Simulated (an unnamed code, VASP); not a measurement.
# Two plane-wave programs on Lu

```
CELL_PARAMETERS angstrom
0.00000 3.85824 3.85824
3.85824 0.00000 3.85824
3.85824 3.85824 0.00000
ATOMIC_POSITIONS crystal
Lu 0.12500 0.12500 0.12500
Lu 0.87500 0.87500 0.87500
```

Alike in both runs: task single point; functional BLYP; k mesh 8 × 8 × 8; occupations fermi-dirac, width 0.1 eV; no spin polarisation.

```csv
,VASP,unnamed code
version,VASP 6.6.1,unnamed code
potentials or method,"VASP PAW PBE potentials, release 64 (Lu)","plane waves (420 eV) with PAW, scalar-relativistic"
plane-wave cutoff (eV),520,420
valence electrons in the cell,50,50
```

```tsv
	VASP	unnamed code	unnamed code less VASP
pressure (GPa)	-0.4	-0.4	-0.04
```

VASP's potentials were made for PBE, not for BLYP.

Neither program's run includes spin-orbit coupling.

Time and hardware:

|  | VASP | unnamed code |
| --- | --- | --- |
| wall time | not given | 2.3 s |
| run on | 1 core | 2 threads |
| processor | AMD EPYC 7R13 (Zen 3) | Intel Xeon 6975P-C (Granite Rapids) |
| launch command | `mpirun -np 1 vasp_std > vasp.out` | not recorded |

Each run was timed once on a shared host, so it is rough. A run may also have computed things that aren't shown. The unnamed code was a development build.
